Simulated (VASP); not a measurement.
## Mg3Te2O: single point with PBE

Mg3Te2O:

```
Mg Te O
1.0
     6.03670    0.00000    0.00000
    -3.01835    5.22794    0.00000
     0.00000    0.00000    4.15148
Mg Te O
3 2 1
Direct
  0.50000 0.00000 0.00000
  0.00000 0.50000 0.00000
  0.50000 0.50000 0.00000
  0.33333 0.66667 0.00000
  0.66667 0.33333 0.00000
  0.00000 0.00000 0.00000
```

The cell was generated, and may not be a known phase.

```yaml
Program: VASP 6.6.1
Task: single point
Functional: PBE
Potentials_or_basis: VASP PAW PBE potentials, release 64 (Mg, Te, O)
Cutoff: 600 eV
k_mesh: 3 × 3 × 4
Occupations: gaussian, width 0.1 eV
Spin: no spin polarisation
```

* Pressure: 123.9 GPa
* Band gap on the k mesh: 0.08 eV (least direct gap 0.12 eV)

Stress tensor (GPa, compression positive):
```
184.58   0.00   0.00
  0.00 184.58   0.00
  0.00   0.00   2.39
```

Levels at points of the mesh, in eV from the valence-band top:
| k point | band 10 | band 11 | band 12 | band 13 | band 14 | band 15 |
| --- | --- | --- | --- | --- | --- | --- |
| (0.00, 0.00, 0.00) | -0.28 | -0.28 | 0.00 | 0.12 | 3.13 | 3.61 |
| (0.00, 0.00, 0.50) | -0.48 | -0.21 | -0.21 | 0.40 | 0.40 | 2.83 |

It took 41 s on 1 thread of Intel Xeon 8481C (shared host), peak memory 0.29 GiB.

Caveat: atoms lie so close that the PAW spheres overlap strongly, which falsifies energies and pressures; the stress differs along the axes, from 2 to 185 GPa; semilocal functionals underestimate gaps, and a narrow one can read as zero; spin-orbit coupling is left out, which moves the levels of the heavy elements. A k mesh can miss the band edges.
